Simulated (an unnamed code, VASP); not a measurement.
**Two plane-wave programs on Bi2TeSe2**

```xyz
5
Lattice="2.0288 1.1713 9.8580 -2.0288 1.1713 9.8580 0.0000 -2.3426 9.8580" Properties=species:S:1:pos:R:3 pbc="T T T"
Bi    0.0000    0.0000   11.7722
Bi    0.0000    0.0000   17.8018
Te    0.0000    0.0000    0.0000
Se    0.0000    0.0000    6.2579
Se    0.0000    0.0000   23.3162
```

Change from the starting cell: strain -0.030 along x and y, +0.015 along z, atoms carried along.

Alike in both runs: task single point; functional r2SCAN; k mesh 6 × 6 × 6; occupations gaussian, width 0.05 eV; no spin polarisation.

```csv
,VASP,unnamed code
version,VASP 6.6.1,unnamed code
potentials or method,"VASP PAW PBE potentials, release 64 (Bi_d, Te, Se)","scalar-relativistic, plane waves, PAW"
plane-wave cutoff (eV),520,500
valence electrons in the cell,48,78
```

```csv
,VASP,unnamed code,unnamed code less VASP
gap on the k mesh at the Fermi level (eV),0.89,0.88,-0.004
least direct gap on the mesh (eV),0.89,0.88,-0.004
pressure (GPa),7.4,7.4,-0.04
"traceless stress, the component that is largest in VASP (GPa)",-0.89,-0.89,-0.002
rms of the force components (eV/Å),0.814,0.816,+0.0019
```

VASP's potentials were made for PBE, not for r2SCAN. Atom by atom the forces differ by 0.005 eV/Å (rms over components). VASP's potentials hold 48 valence electrons a cell and the unnamed code's 78, so a difference there can come from the potentials and not from the codes.

Neither program's run includes spin-orbit coupling.

Cost of the runs:

|  | VASP | unnamed code |
| --- | --- | --- |
| wall time | not given | 31 s |
| run on | 1 core | 1 thread |
| processor | Intel Xeon 6975P-C (Granite Rapids) | Arm Neoverse V1 |
| launch command | `mpirun -np 1 vasp_std > vasp.out` | `dft run input.yaml --threads 1 --pin off --max-ram 2560MiB --backend cpu --events-out ev --progress --plain --runs-dir out` |

Each time is that of a single run on a shared host, so it is rough. A time includes anything else that the run computed. The unnamed code was a development build. These times show the scale of the cost.
